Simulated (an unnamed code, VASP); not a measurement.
## One calculation of Si5S, two programs

```
Si S
1.0
     5.27591    0.00000    0.00000
    -2.63795    4.56907    0.00000
     0.00000    0.00000    4.76651
Si S
5 1
Direct
  0.66053 0.00000 0.00000
  0.00000 0.66053 0.00000
  0.33947 0.33947 0.00000
  0.33333 0.66667 0.50000
  0.66667 0.33333 0.50000
  0.00000 0.00000 0.50000
```

Change from the starting cell: species swapped into the Hf5Sc type (P-62m, No. 189).

Alike in both runs: task relaxation of cell and atoms; functional PBE; k mesh 6 × 6 × 4; occupations gaussian, width 0.1 eV; no spin polarisation.

```csv
,VASP,unnamed code
version,VASP 6.6.1,unnamed code
potentials or method,"VASP PAW PBE potentials, release 64 (Si, S), cutoff 600 eV","scalar-relativistic, plane waves, PAW"
valence electrons in the cell,26,26
```

```tsv
	VASP	unnamed code	unnamed code less VASP
gap on the k mesh at the Fermi level, each at its own relaxed structure (eV)	none	none	-
relaxed volume (Å³/atom)	15.06	15.06	+0.005
relaxed cell length with the largest relative difference (Å)	4.448	4.444	-0.0045
```

A gap of «none» marks a metal or a gap that the smearing closes.

Noted on VASP's run: the volume moved by over 15 %.

Time and hardware:

- unnamed code: 12 s of wall time on 1 thread of an Intel Xeon 6975P-C (Granite Rapids), started by `dft run input.yaml --threads 1 --pin off --max-ram 2560MiB --backend cpu --events-out ev --progress --plain --runs-dir out`.

Each run was timed once on a host shared with other jobs, which can slow it. The unnamed code's time covers its whole relaxation, of 5 steps. The unnamed code was a development build. These times show the scale of the cost.
